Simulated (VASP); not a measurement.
# Cu3N (Pm-3m) in VASP: settings compared, part 2 of 3

VASP 6.6.1. The steps go on from the part before.

## (3) Single point, PBE (14.45 Å³/atom)

This run uses another cell than the first one, of 14.45 Å³/atom.

Contents of INCAR:

```
  ALGO = Normal
  EDIFF = 1E-6
  ENCUT = 820
  GGA = PE
  GGA_COMPAT = F
  ISIF = 2
  ISMEAR = -1
  LASPH = T
  LCHARG = T
  LELF = T
  LREAL = F
  LVHAR = T
  LWAVE = F
  NBANDS = 39
  NELM = 120
  PREC = Accurate
  SIGMA = 0.02
```

Contents of KPOINTS:

```
k-points
0
Gamma
  6 6 6
```

Contents of POSCAR:

```
Cu3N
1.0
    3.8667543860      0.0000000000      0.0000000000
    0.0000000000      3.8667543860      0.0000000000
    0.0000000000      0.0000000000      3.8667543860
Cu N
3 1
Direct
    0.5000000000      0.0000000000      0.0000000000
    0.0000000000      0.5000000000      0.0000000000
    0.0000000000      0.0000000000      0.5000000000
    0.0000000000      0.0000000000      0.0000000000
```

Potentials or basis: VASP PAW PBE potentials, release 64 (Cu_sv_GW, N).

Command:

```sh
$ cat potpaw_PBE.64/Cu_sv_GW/POTCAR potpaw_PBE.64/N/POTCAR > POTCAR
$ mpirun -np 1 vasp_std > vasp.out
```

OUTCAR:

```text
EDIFF = 1E-6
   ENCUT = 820
   GGA = PE
   ISIF = 2
   ISMEAR = -1
   LASPH = T
   LREAL = F
   NELM = 120
   PREC = Accurate

 ion  position               nearest neighbor table
   1  0.500  0.000  0.000-   4 1.93   4 1.93
   2  0.000  0.500  0.000-   4 1.93   4 1.93
   3  0.000  0.000  0.500-   4 1.93   4 1.93
   4  0.000  0.000  0.000-   1 1.93   2 1.93   3 1.93   3 1.93   2 1.93   1 1.93

  LATTYP: Found a simple cubic cell.
 ALAT       =     3.8667543860

  Lattice vectors:

 A1 = (   3.8667543860,   0.0000000000,   0.0000000000)
 A2 = (   0.0000000000,   3.8667543860,   0.0000000000)
 A3 = (   0.0000000000,   0.0000000000,   3.8667543860)

Analysis of symmetry for initial positions (statically):
=====================================================================
 Subroutine PRICEL returns:
 Original cell was already a primitive cell.

 Routine SETGRP: Setting up the symmetry group for a
 simple cubic supercell.

 Subroutine GETGRP returns: Found 48 space group operations
 (whereof 48 operations were pure point group operations)
 out of a pool of 48 trial point group operations.

The static configuration has the point symmetry O_h .

Analysis of symmetry for dynamics (positions and initial velocities):
=====================================================================
 Subroutine PRICEL returns:
 Original cell was already a primitive cell.

 Routine SETGRP: Setting up the symmetry group for a
 simple cubic supercell.

 Subroutine GETGRP returns: Found 48 space group operations
 (whereof 48 operations were pure point group operations)
 out of a pool of 48 trial point group operations.

The dynamic configuration has the point symmetry O_h .

 Subroutine INISYM returns: Found 48 space group operations
 (whereof 48 operations are pure point group operations),
 and found     1 'primitive' translations

----------------------------------------------------------------------------------------

                                     Primitive cell

  volume of cell :      57.8149

  direct lattice vectors                    reciprocal lattice vectors
     3.866754386  0.000000000  0.000000000     0.258614823  0.000000000  0.000000000
     0.000000000  3.866754386  0.000000000     0.000000000  0.258614823  0.000000000
     0.000000000  0.000000000  3.866754386     0.000000000  0.000000000  0.258614823

  length of vectors
     3.866754386  3.866754386  3.866754386     0.258614823  0.258614823  0.258614823

  position of ions in fractional coordinates (direct lattice)
     0.500000000  0.000000000  0.000000000
     0.000000000  0.500000000  0.000000000
     0.000000000  0.000000000  0.500000000
     0.000000000  0.000000000  0.000000000

  ion indices of the primitive-cell ions
   primitive index   ion index
                 1           1
                 2           2
                 3           3
                 4           4

----------------------------------------------------------------------------------------

 KPOINTS: k-points

Automatic generation of k-mesh.
 Grid dimensions read from file:
 generate k-points for:    6    6    6

 Generating k-lattice:

  Cartesian coordinates                     Fractional coordinates (reciprocal lattice)
     0.043102470  0.000000000  0.000000000     0.166666667  0.000000000  0.000000000
     0.000000000  0.043102470  0.000000000     0.000000000  0.166666667  0.000000000
     0.000000000  0.000000000  0.043102470     0.000000000  0.000000000  0.166666667

  Length of vectors
     0.043102470  0.043102470  0.043102470

  Shift w.r.t. Gamma in fractional coordinates (k-lattice)
     0.000000000  0.000000000  0.000000000

 Subroutine IBZKPT returns following result:
 ===========================================

 Found     20 irreducible k-points:

 Following reciprocal coordinates:
            Coordinates               Weight
  0.000000  0.000000  0.000000      1.000000
  0.166667  0.000000  0.000000      6.000000
  0.333333  0.000000  0.000000      6.000000
  0.500000  0.000000  0.000000      3.000000
  0.166667  0.166667  0.000000     12.000000
  0.333333  0.166667  0.000000     24.000000
[... 12 lines left out ...]
  0.500000  0.500000  0.333333      6.000000
  0.500000  0.500000  0.500000      1.000000
   k-points           NKPTS =     20   k-points in BZ     NKDIM =     20   number of bands    NBANDS=     39
   number of dos      NEDOS =    301   number of ions     NIONS =      4
   total plane-waves  NPLWV =  46656
   dimension x,y,z NGX =    36 NGY =   36 NGZ =   36
   dimension x,y,z NGXF=    72 NGYF=   72 NGZF=   72
   ions per type =               3   1
   NGX,Y,Z   is equivalent  to a cutoff of  15.48, 15.48, 15.48 a.u.
   NGXF,Y,Z  is equivalent  to a cutoff of  30.96, 30.96, 30.96 a.u.
 SYSTEM =  unknown system
   PREC   = accura    normal or accurate (medium, high low for compatibility)
   ISTART =      0    job   : 0-new  1-cont  2-samecut
   ICHARG =      2    charge: 1-file 2-atom 10-const
   ISPIN  =      1    spin polarized calculation?
   LNONCOLLINEAR =      F non collinear calculations
   LSORBIT =      F    spin-orbit coupling
   LASPH  =      T    aspherical Exc in radial PAW
   ENCUT  =  820.0 eV  60.27 Ry    7.76 a.u.   9.03  9.03  9.03*2*pi/ulx,y,z
   NELM   =    120;   NELMIN=  2; NELMDL= -5     # of ELM steps
   EDIFF  = 0.1E-05   stopping-criterion for ELM
   LREAL  =      F    real-space projection
[... 7 lines left out ...]
   TEBEG  =    0.0;   TEEND  =   0.0 temperature during run
   PSTRESS=    0.0 pullay stress
   NELECT =      62.0000    total number of electrons
   NUPDOWN=      -1.0000    fix difference up-down
   EMIN   =  10.00;   EMAX   =-10.00  energy-range for DOS
   EFERMI =   0.00;   METHOD = LEGACY
   ISMEAR =    -1;   SIGMA  =   0.02  broadening in eV -4-tet -1-fermi 0-gaus
   EFERMI_NEDOS =   21; number of points for ismear=-14 and -15
   IALGO  =     38    algorithm
   IMIX   =      4    mixing-type and parameters
     AMIX     =   0.40;   BMIX     =  1.00
     AMIX_MAG =   1.60;   BMIX_MAG =  1.00
  volume/ion in A,a.u.               =      14.45        97.54
  Fermi-wavevector in a.u.,A,eV,Ry     =   1.675684  3.166584 38.204031  2.807917
  Thomas-Fermi vector in A             =   2.760260
   LORBIT       =      0    0 simple, 1 ext, 2 COOP (PROOUT), +10 PAW based schemes
   GGA     = PE    functional components
   LHFCALC =     F    Hartree Fock is set to
   AEXX    =    0.0000 exact exchange contribution
   IVDW    =     0    specifies the selected vdW correction
   LEPSILON=     F    determine dielectric tensor
   LRPA    =     F    only Hartree local field effects (RPA)
 non-spin polarized calculation
  energy-cutoff  :      820.00
  volume of cell :       57.81
 maximum number of plane-waves:      3136
   NGX = 19   NGY = 19   NGZ = 19

 number of electron      62.0000027 magnetization

 Free energy of the ion-electron system (eV)
  ---------------------------------------------------
  ext. energy  EPLUGINS =         0.00000000
  ---------------------------------------------------
  free energy    TOTEN  =       -18.56838344 eV

  energy without entropy =      -18.56837929  energy(sigma->0) =      -18.56838136

 E-fermi :   4.6501     XC(G=0): -10.9673

 val. band max:        4.4946291474   @ k =   0.5000   0.5000   0.5000
 cond. band min:       4.8055346089   @ k =   0.5000   0.5000   0.0000
 fundamental gap:      0.3109054615
 Fermi energy:         4.6500872666

 k-point     1 :       0.0000    0.0000    0.0000
  band No.  band energies     occupation
      1    -107.9329      2.00000
      2    -107.9279      2.00000
      3    -107.9279      2.00000
      4     -65.4915      2.00000
      5     -65.4915      2.00000
      6     -65.4915      2.00000
[... 31 lines left out ...]
     38      16.4248      0.00000
     39      16.6787      0.00000

 k-point     2 :       0.1667    0.0000    0.0000
  band No.  band energies     occupation
      1    -107.9328      2.00000
      2    -107.9282      2.00000
      3    -107.9278      2.00000
      4     -65.4913      2.00000
      5     -65.4913      2.00000
      6     -65.4913      2.00000
[... 748 lines left out ...]
 k-point    20 :       0.5000    0.5000    0.5000
  band No.  band energies     occupation
      1    -107.9297      2.00000
      2    -107.9297      2.00000
      3    -107.9297      2.00000
      4     -65.5220      2.00000
      5     -65.4752      2.00000
      6     -65.4752      2.00000
[... 31 lines left out ...]
     38      12.2119      0.00000
     39      14.7997      0.00000

------------------------ aborting loop because EDIFF is reached ----------------------------------------

  FORCE on cell =-STRESS in cart. coord.  units (eV):
  Direction    XX          YY          ZZ          XY          YZ          ZX
  --------------------------------------------------------------------------------------
  -------------------------------------------------------------------------------------
  Total       -1.4792138     -1.4792138     -1.4792138      0.0000000     -0.0000000      0.0000000
  in kB      -40.9922520    -40.9922520    -40.9922520      0.0000000     -0.0000000      0.0000000
  external PRESSURE =     -40.9922520 kB  Pullay stress =       0.0000000 kB

 VOLUME and BASIS-vectors are now :
 -----------------------------------------------------------------------------
  energy-cutoff  :      820.00
  volume of cell :       57.81
      direct lattice vectors                 reciprocal lattice vectors
     3.866754386  0.000000000  0.000000000     0.258614823  0.000000000  0.000000000
     0.000000000  3.866754386  0.000000000     0.000000000  0.258614823  0.000000000
     0.000000000  0.000000000  3.866754386     0.000000000  0.000000000  0.258614823

 POSITION                                       TOTAL-FORCE (eV/Angst)
 -----------------------------------------------------------------------------------
      1.93338      0.00000      0.00000         0.000000      0.000000      0.000000
      0.00000      1.93338      0.00000         0.000000      0.000000      0.000000
      0.00000      0.00000      1.93338         0.000000      0.000000      0.000000
      0.00000      0.00000      0.00000         0.000000      0.000000      0.000000
 -----------------------------------------------------------------------------------
    total drift:                                0.000000      0.000000     -0.000000

  FREE ENERGIE OF THE ION-ELECTRON SYSTEM (eV)
  ---------------------------------------------------
  free  energy   TOTEN  =       -18.5683834359 eV

  energy  without entropy=      -18.5683792902  energy(sigma->0) =      -18.56838136
```

OSZICAR:

```text
N       E                     dE             d eps       ncg     rms          rms(c)
DAV:   1     0.184480278951E+04    0.18448E+04   -0.46724E+04  2200   0.632E+03
DAV:   2     0.259126059288E+03   -0.15857E+04   -0.15350E+04  2263   0.144E+03
DAV:   3     0.108391082756E+01   -0.25804E+03   -0.23766E+03  2938   0.830E+02
DAV:   4    -0.213402521974E+02   -0.22424E+02   -0.21589E+02  3008   0.277E+02
DAV:   5    -0.228596074006E+02   -0.15194E+01   -0.15057E+01  3032   0.658E+01    0.156E+01
DAV:   6    -0.215998101908E+02    0.12598E+01   -0.42949E+01  2640   0.292E+02    0.130E+01
DAV:   7    -0.185516517024E+02    0.30482E+01   -0.14923E+01  2472   0.201E+02    0.372E+00
DAV:   8    -0.185843046419E+02   -0.32653E-01   -0.68445E-01  2936   0.166E+01    0.221E+00
DAV:   9    -0.185685280890E+02    0.15777E-01   -0.45167E-02  2928   0.452E+00    0.211E-01
DAV:  10    -0.185683822706E+02    0.14582E-03   -0.18350E-03  3024   0.945E-01    0.129E-01
DAV:  11    -0.185684016640E+02   -0.19393E-04   -0.50082E-04  3064   0.673E-01    0.470E-02
DAV:  12    -0.185683780117E+02    0.23652E-04   -0.70173E-05  2736   0.360E-01    0.133E-02
DAV:  13    -0.185683825777E+02   -0.45659E-05   -0.12380E-05  2216   0.606E-02    0.656E-03
DAV:  14    -0.185683834359E+02   -0.85823E-06   -0.24991E-06  1416   0.275E-02
   1 F= -.18568383E+02 E0= -.18568381E+02  d E =-.414571E-05
```

Run time: 2.4 min. Hardware: 1 thread of Intel Xeon Platinum 8259CL at 2.50GHz (Skylake/Cascade Lake), shared host; peak memory 0.26 GiB.

What came out:

| Item | Value |
| --- | --- |
| Free energy | -18.5684 eV |
| Pressure | -4.1 GPa |
| Band gap on the k mesh | 0.31 eV (least direct gap 0.85 eV) |

Caveat: the cell stands under tension; semilocal functionals underestimate gaps, and a narrow one can read as zero.

[end of part 2 of 3]
